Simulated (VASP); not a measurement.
# Ti (P-3m1) in VASP: a series of runs, part 2 of 2

VASP 6.6.1. The steps go on from the part before.

## (3) Single point, PBE (atoms displaced along a vibrational mode)

INCAR

```
SYSTEM = Ti
ALGO = Normal
EDIFF = 1E-6
ENCUT = 500
GGA = PE
GGA_COMPAT = .FALSE.
ISIF = 2
ISMEAR = 0
LASPH = .TRUE.
LCHARG = .FALSE.
LREAL = .FALSE.
LWAVE = .FALSE.
NBANDS = 19
NELM = 120
PREC = Accurate
SIGMA = 0.15
```

KPOINTS

```
k-points
0
G
  24 24 14
  0 0 0
```

POSCAR

```
Ti
1.0
    2.9384580613      0.0000000000      0.0000000000
   -1.4692290306      2.5447793290      0.0000000000
    0.0000000000      0.0000000000      4.6506340146
Ti
2
Direct
    0.3333333333      0.6666666667      0.2467746333
    0.6666666667      0.3333333333      0.7532253667
```

Potentials or basis: VASP PAW PBE potentials, release 64 (Ti_sv).

On the command line:

```sh
$ cat potpaw_PBE.64/Ti_sv/POTCAR > POTCAR
$ mpirun -np 1 vasp_std > vasp.out
```

OUTCAR:

```text
SYSTEM = Ti
   EDIFF = 1E-6
   ENCUT = 500
   GGA = PE
   ISIF = 2
   ISMEAR = 0
   LASPH = .TRUE.
   LREAL = .FALSE.
   NELM = 120
   PREC = Accurate

 ion  position               nearest neighbor table
   1  0.333  0.667  0.247-   2 2.85   2 2.85   2 2.85   2 2.90   2 2.90   2 2.90
   2  0.667  0.333  0.753-   1 2.85   1 2.85   1 2.85   1 2.90   1 2.90   1 2.90

  LATTYP: Found a hexagonal cell.
 ALAT       =     2.9384580613
 C/A-ratio  =     1.5826783699

  Lattice vectors:

 A1 = (   2.9384580613,   0.0000000000,   0.0000000000)
 A2 = (  -1.4692290306,   2.5447793290,   0.0000000000)
 A3 = (   0.0000000000,   0.0000000000,   4.6506340146)

Analysis of symmetry for initial positions (statically):
=====================================================================
 Subroutine PRICEL returns:
 Original cell was already a primitive cell.

 Routine SETGRP: Setting up the symmetry group for a
 hexagonal supercell.

 Subroutine GETGRP returns: Found 12 space group operations
 (whereof 12 operations were pure point group operations)
 out of a pool of 24 trial point group operations.

The static configuration has the point symmetry D_3d.

Analysis of symmetry for dynamics (positions and initial velocities):
=====================================================================
 Subroutine PRICEL returns:
 Original cell was already a primitive cell.

 Routine SETGRP: Setting up the symmetry group for a
 hexagonal supercell.

 Subroutine GETGRP returns: Found 12 space group operations
 (whereof 12 operations were pure point group operations)
 out of a pool of 24 trial point group operations.

The dynamic configuration has the point symmetry D_3d.

 Subroutine INISYM returns: Found 12 space group operations
 (whereof 12 operations are pure point group operations),
 and found     1 'primitive' translations

----------------------------------------------------------------------------------------

                                     Primitive cell

  volume of cell :      34.7762

  direct lattice vectors                    reciprocal lattice vectors
     2.938458061  0.000000000  0.000000000     0.340314539  0.196480691  0.000000000
    -1.469229031  2.544779329  0.000000000     0.000000000  0.392961381  0.000000000
     0.000000000  0.000000000  4.650634015     0.000000000  0.000000000  0.215024445

  length of vectors
     2.938458061  2.938458061  4.650634015     0.392961381  0.392961381  0.215024445

  position of ions in fractional coordinates (direct lattice)
     0.333333333  0.666666667  0.246774633
     0.666666667  0.333333333  0.753225367

  ion indices of the primitive-cell ions
   primitive index   ion index
                 1           1
                 2           2

----------------------------------------------------------------------------------------

 KPOINTS: k-points

Automatic generation of k-mesh.
 Grid dimensions read from file:
 generate k-points for:   24   24   14

 Generating k-lattice:

  Cartesian coordinates                     Fractional coordinates (reciprocal lattice)
     0.014179772  0.008186695  0.000000000     0.041666667 -0.000000000  0.000000000
     0.000000000  0.016373391  0.000000000     0.000000000  0.041666667  0.000000000
     0.000000000  0.000000000  0.015358889     0.000000000  0.000000000  0.071428571

  Length of vectors
     0.016373391  0.016373391  0.015358889

  Shift w.r.t. Gamma in fractional coordinates (k-lattice)
     0.000000000  0.000000000  0.000000000

 Subroutine IBZKPT returns following result:
 ===========================================

 Found    776 irreducible k-points:

 Following reciprocal coordinates:
            Coordinates               Weight
  0.000000  0.000000  0.000000      1.000000
  0.041667  0.000000  0.000000      6.000000
  0.083333  0.000000  0.000000      6.000000
  0.125000  0.000000  0.000000      6.000000
  0.166667 -0.000000  0.000000      6.000000
  0.208333  0.000000  0.000000      6.000000
[... 16 lines left out ...]
  0.416667  0.041667  0.000000     12.000000
  0.458333  0.041667  0.000000     12.000000
 [... further k-points ...]
   k-points           NKPTS =    776   k-points in BZ     NKDIM =    776   number of bands    NBANDS=     19
   number of dos      NEDOS =    301   number of ions     NIONS =      2
   total plane-waves  NPLWV =  20736
   dimension x,y,z NGX =    24 NGY =   24 NGZ =   36
   dimension x,y,z NGXF=    48 NGYF=   48 NGZF=   72
   ions per type =               2
   NGX,Y,Z   is equivalent  to a cutoff of  13.58, 13.58, 12.87 a.u.
   NGXF,Y,Z  is equivalent  to a cutoff of  27.16, 27.16, 25.74 a.u.
 SYSTEM =  Ti
   PREC   = accura    normal or accurate (medium, high low for compatibility)
   ISTART =      0    job   : 0-new  1-cont  2-samecut
   ICHARG =      2    charge: 1-file 2-atom 10-const
   ISPIN  =      1    spin polarized calculation?
   LNONCOLLINEAR =      F non collinear calculations
   LSORBIT =      F    spin-orbit coupling
   LASPH  =      T    aspherical Exc in radial PAW
   ENCUT  =  500.0 eV  36.75 Ry    6.06 a.u.   5.36  5.36  8.48*2*pi/ulx,y,z
   NELM   =    120;   NELMIN=  2; NELMDL= -5     # of ELM steps
   EDIFF  = 0.1E-05   stopping-criterion for ELM
   LREAL  =      F    real-space projection
   EDIFFG = 0.1E-04   stopping-criterion for IOM
   NSW    =      0    number of steps for IOM
   IBRION =     -1    ionic relax: 0-MD 1-quasi-New 2-CG
   NFREE  =      0    steps in history (QN), initial steepest desc. (CG)
   ISIF   =      2    stress and relaxation
   ISYM   =      2    0-nonsym 1-usesym 2-fastsym
   POTIM  = 0.5000    time-step for ionic-motion
   TEBEG  =    0.0;   TEEND  =   0.0 temperature during run
   PSTRESS=    0.0 pullay stress
   NELECT =      24.0000    total number of electrons
   NUPDOWN=      -1.0000    fix difference up-down
   EMIN   =  10.00;   EMAX   =-10.00  energy-range for DOS
   EFERMI =   0.00;   METHOD = LEGACY
   ISMEAR =     0;   SIGMA  =   0.15  broadening in eV -4-tet -1-fermi 0-gaus
   EFERMI_NEDOS =   21; number of points for ismear=-14 and -15
   IALGO  =     38    algorithm
   IMIX   =      4    mixing-type and parameters
     AMIX     =   0.40;   BMIX     =  1.00
     AMIX_MAG =   1.60;   BMIX_MAG =  1.00
  volume/ion in A,a.u.               =      17.39       117.34
  Fermi-wavevector in a.u.,A,eV,Ry     =   1.446721  2.733905 28.476998  2.093000
  Thomas-Fermi vector in A             =   2.564757
   LORBIT       =      0    0 simple, 1 ext, 2 COOP (PROOUT), +10 PAW based schemes
   GGA     = PE    functional components
   LHFCALC =     F    Hartree Fock is set to
   AEXX    =    0.0000 exact exchange contribution
   IVDW    =     0    specifies the selected vdW correction
   LEPSILON=     F    determine dielectric tensor
   LRPA    =     F    only Hartree local field effects (RPA)
 non-spin polarized calculation
 Gauss-broadening in eV      SIGMA  =   0.15
  energy-cutoff  :      500.00
  volume of cell :       34.78
 maximum number of plane-waves:       911
 NGX is ok and might be reduce to    24

 number of electron      23.9999997 magnetization

 Free energy of the ion-electron system (eV)
  ---------------------------------------------------
  ext. energy  EPLUGINS =         0.00000000
  ---------------------------------------------------
  free energy    TOTEN  =       -15.68185516 eV

  energy without entropy =      -15.65861787  energy(sigma->0) =      -15.67023651

 E-fermi :   8.3256     XC(G=0): -11.4916

 val. band max:        8.3253131298   @ k =  -0.2083  -0.4167   0.2857
 cond. band min:       8.3290164771   @ k =   0.0000   0.1250   0.0714
 fundamental gap:      0.0037033473
 Fermi energy:         8.3256481153

 k-point     1 :       0.0000    0.0000    0.0000
  band No.  band energies     occupation
      1     -48.5382      2.00000
      2     -48.4013      2.00000
      3     -25.1256      2.00000
      4     -24.4849      2.00000
      5     -24.4849      2.00000
      6     -24.4179      2.00000
[... 11 lines left out ...]
     18       9.9488      0.00000
     19      11.4727      0.00000
[... 485 lines left out ...]
 k-point    24 :       0.4583    0.0417    0.0000
  band No.  band energies     occupation
      1     -48.4214      2.00000
      2     -48.3768      2.00000
      3     -24.9506      2.00000
      4     -24.8404      2.00000
      5     -24.8070      2.00000
      6     -24.6306      2.00000
[... 11 lines left out ...]
     18      11.8799      0.00000
     19      12.6091      0.00000

 [... further k-points ...]

------------------------ aborting loop because EDIFF is reached ----------------------------------------

  FORCE on cell =-STRESS in cart. coord.  units (eV):
  Direction    XX          YY          ZZ          XY          YZ          ZX
  --------------------------------------------------------------------------------------
  -------------------------------------------------------------------------------------
  Total       -0.0454378     -0.0454378     -0.0392467     -0.0000000      0.0000000      0.0000000
  in kB       -2.0933710     -2.0933710     -1.8081391     -0.0000000      0.0000000      0.0000000
  external PRESSURE =      -1.9982937 kB  Pullay stress =       0.0000000 kB

 VOLUME and BASIS-vectors are now :
 -----------------------------------------------------------------------------
  energy-cutoff  :      500.00
  volume of cell :       34.78
      direct lattice vectors                 reciprocal lattice vectors
     2.938458061  0.000000000  0.000000000     0.340314539  0.196480691  0.000000000
    -1.469229031  2.544779329  0.000000000     0.000000000  0.392961381  0.000000000
     0.000000000  0.000000000  4.650634015     0.000000000  0.000000000  0.215024445

 POSITION                                       TOTAL-FORCE (eV/Angst)
 -----------------------------------------------------------------------------------
     -0.00000      1.69652      1.14766         0.000000      0.000000      0.090488
      1.46923      0.84826      3.50298        -0.000000     -0.000000     -0.090488
 -----------------------------------------------------------------------------------
    total drift:                               -0.000000      0.000000     -0.000000

  FREE ENERGIE OF THE ION-ELECTRON SYSTEM (eV)
  ---------------------------------------------------
  free  energy   TOTEN  =       -15.6818551594 eV

  energy  without entropy=      -15.6586178696  energy(sigma->0) =      -15.67023651
```

stdout:

```text
POSCAR found type information on POSCAR Ti
 POSCAR found :  1 types and       2 ions
 scaLAPACK will be used
 LDA part: xc-table for (Slater+PW92), standard interpolation
 POSCAR, INCAR and KPOINTS ok, starting setup
 FFT: planning ... GRIDC
 FFT: planning ... GRID_SOFT
 FFT: planning ... GRID
 WAVECAR not read
 entering main loop
```

It took 8.9 min on 1 thread of Oxide Virtual Turin-like, shared host; peak memory 0.44 GiB.

What came out:

```yaml
Free_energy: -15.6819 eV
Pressure: -0.2 GPa
Largest_force: 0.090 eV/Å
Band_gap_on_the_k_mesh: zero (bands 12 and 13 overlap by 1.14 eV)
```

Forces in eV/Å, atoms in the order of the input:
```
Ti   0.000  0.000  0.090
Ti   0.000  0.000 -0.090
```

Caveat: the cell differs from its parent crystal (atoms displaced along a vibrational mode).
